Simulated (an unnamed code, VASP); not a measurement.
# Na2S in VASP and in the unnamed code

```
S Na
1.0
     0.00000    3.29518    3.29518
     3.29518    0.00000    3.29518
     3.29518    3.29518    0.00000
S Na
1 2
Cartesian
  0.0000 0.0000 0.0000
  4.9428 4.9428 4.9428
  1.6476 1.6476 1.6476
```

Change from the starting cell: volume scaled by 1.02.

Alike in both runs: task single point; functional PBEsol; k mesh 7 × 7 × 7; occupations fermi-dirac, width 0.05 eV; no spin polarisation.

|  | VASP | unnamed code |
| --- | --- | --- |
| version | VASP 6.6.1 | unnamed code |
| potentials or method | VASP PAW PBE potentials, release 64 (S, Na_pv), cutoff 500 eV | all-electron LAPW, scalar-relativistic |

```tsv
	VASP	unnamed code	unnamed code less VASP
gap on the k mesh at the Fermi level (eV)	2.30	2.30	+0.004
least direct gap on the mesh (eV)	2.30	2.30	+0.004
pressure (GPa)	-1.1	-1.1	-0.03
```

VASP's potentials were made for PBE, not for PBEsol. The unnamed code ran all-electron here, and VASP with PAW potentials.

Cost of the runs:

|  | VASP | unnamed code |
| --- | --- | --- |
| wall time | not given | 1.8 s |
| run on | 1 core | 2 threads |
| processor | Intel Xeon 6975P-C (Granite Rapids) | Intel Xeon Platinum 8488C (Sapphire Rapids) |
| launch command | `mpirun -np 1 vasp_std > vasp.out` | `dft run input.yaml --threads 2 --pin off --max-ram 8192MiB --backend cpu --events-out ev --progress --plain --runs-dir out` |

Each run was timed once on a shared host, so it is rough. A run may also have computed things that aren't shown. The unnamed code was a development build. These times show the scale of the cost.
